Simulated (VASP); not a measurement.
Crystal: SbAsF2.

```
Sb As F
1.0
     4.11451    0.00000    0.00000
     0.00000    4.11451    0.00000
     0.00000    0.00000    5.79701
Sb As F
1 1 2
Direct
  0.00000 0.00000 0.00000
  0.50000 0.50000 0.50000
  0.00000 0.50000 0.23337
  0.50000 0.00000 0.76663
```

The cell was generated, and may not be a known phase.

| Property | Result |
| --- | --- |
| Program | VASP 6.6.1 |
| Task | relaxation of cell and atoms |
| Functional | PBE |
| Potentials or basis | VASP PAW PBE potentials, release 64 (Sb_d_GW, As_d, F) |
| Cutoff | 700 eV |
| k mesh | 4 × 4 × 4 |
| Occupations | gaussian, width 0.1 eV |
| Spin | no spin polarisation |

At the start: pressure -4.6 GPa; volume 24.53 Å³/atom.

Q: How do energy, volume and symmetry change on relaxing?

A: Over 21 steps the energy falls by 283.4 meV/atom and the volume is 18.04 Å³/atom (-26.5 %); space group P-4m2 (No. 115, to 0.1 Å) before, P4/mmm (No. 123, to 0.1 Å).

The path:
| step | energy change (eV) | largest force (eV/Å) | pressure (GPa) | volume (Å³) |
| --- | --- | --- | --- | --- |
| 1 | 0.0000 | 0.4434 | -4.63 | 98.14 |
| 2 | -0.1978 | 0.4044 | -0.69 | 88.41 |
| 3 | -0.2044 | 0.3906 | 0.36 | 86.60 |
| 4 | -0.2351 | 0.4516 | 0.44 | 86.53 |
| 5 | -0.3406 | 0.5151 | 0.62 | 86.26 |
| 6 | -0.5302 | 0.4625 | 0.86 | 85.34 |
| 7 | -0.7323 | 0.2386 | 0.44 | 81.90 |
| 8 | -0.9420 | 0.0167 | 1.50 | 67.90 |
| 9 | -0.8491 | 0.2698 | -0.49 | 78.61 |
| 10 | -1.0864 | 0.1122 | -0.49 | 73.87 |
| 11 | -1.0968 | 0.0730 | -0.12 | 71.63 |
| 12 | -1.1021 | 0.0876 | -0.28 | 72.34 |
| 13 | -1.1007 | 0.0948 | -0.37 | 72.88 |
| 14 | -1.0698 | 0.1191 | 3.67 | 68.95 |
| 15 | -1.1022 | 0.0994 | 0.29 | 72.15 |
| 16 | -1.1099 | 0.0927 | 0.24 | 72.03 |
| 17 | -1.1252 | 0.0504 | 0.15 | 71.67 |
| 18 | -1.1104 | 0.0571 | 0.37 | 70.93 |
| 19 | -1.1273 | 0.0206 | 0.23 | 71.46 |
| 20 | -1.1313 | 0.0072 | 0.07 | 71.76 |
| 21 | -1.1338 | 0.0130 | -0.03 | 72.15 |

Final structure:
```xyz
4
Lattice="4.6980 0.0000 0.0000 0.0000 4.6980 0.0000 0.0000 0.0000 3.2690" Properties=species:S:1:pos:R:3 pbc="T T T"
Sb    0.0000    0.0000    0.0000
As    2.3490    2.3490    1.6345
F     0.0000    2.3490    3.2431
F     2.3490    0.0000    0.0259
```

Caveat: the k points lie up to 0.48 Å⁻¹ apart in the final cell, too coarse for converged energies and pressures of a metal; the volume moved by over 15 % at a fixed basis, so the end points are rough.

The PBE cell relaxation behind this (4 atoms in its input) took 21 min of wall time on one MPI rank of Intel Xeon Platinum 8259CL (Skylake/Cascade Lake). Command: `mpirun -np 1 vasp_std > vasp.out`. The host was shared with other jobs, which can slow a run.
